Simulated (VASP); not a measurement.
## SnTe2: single point with PBE+D3(BJ)

Crystal: SnTe2.

```
Sn Te
1.0
     4.19109    0.00000    0.00000
    -2.09555    3.62959    0.00000
     0.00000    0.00000   12.01588
Sn Te
2 4
Direct
  0.33333 0.66667 0.12021
  0.66667 0.33333 0.62021
  0.66667 0.33333 0.97432
  0.00000 0.00000 0.27126
  0.33333 0.66667 0.47432
  0.00000 0.00000 0.77126
```

```
Program             : VASP 6.6.1
Task                : single point
Functional          : PBE
Dispersion          : D3(BJ)
Potentials or basis : VASP PAW PBE potentials, release 64 (Sn_d, Te)
Cutoff              : 520 eV
k mesh              : 6 × 6 × 2
Occupations         : gaussian, width 0.1 eV
Spin                : no spin polarisation
```

```yaml
Pressure: 0.1 GPa
Largest_force: 0.020 eV/Å
Band_gap_on_the_k_mesh: zero (bands 26 and 27 overlap by 0.26 eV)
Dispersion_energy_per_atom: -0.434 eV
```

Forces in eV/Å, atoms in the order of the input:
```
Sn   0.000  0.000 -0.012
Sn   0.000  0.000 -0.012
Te   0.000  0.000  0.020
Te   0.000  0.000 -0.008
Te   0.000  0.000  0.020
Te   0.000  0.000 -0.008
```

Stress tensor (GPa, compression positive):
```
 0.40  0.00  0.00
 0.00  0.40  0.00
 0.00  0.00 -0.44
```

Levels at points of the mesh, in eV from the Fermi level:
| k point | band 24 | band 25 | band 26 | band 27 | band 28 | band 29 |
| --- | --- | --- | --- | --- | --- | --- |
| (0.00, 0.00, 0.00) | -0.33 | -0.30 | -0.30 | -0.13 | 1.81 | 2.23 |
| (0.50, 0.00, 0.00) | -1.44 | -0.87 | -0.47 | -0.19 | 0.03 | 2.57 |
| (0.00, 0.00, 0.50) | -0.51 | -0.51 | -0.51 | 1.04 | 1.04 | 2.48 |
| (0.50, 0.00, 0.50) | -2.10 | -0.95 | -0.95 | 0.33 | 0.33 | 2.39 |

Wall time 70 s on 1 thread of Intel(R) Xeon(R) Platinum 8488C (Sapphire Rapids) (shared host), peak memory 0.33 GiB.

Caveat: semilocal functionals underestimate gaps, and a narrow one can read as zero; spin-orbit coupling is left out, which moves the levels of the heavy elements.
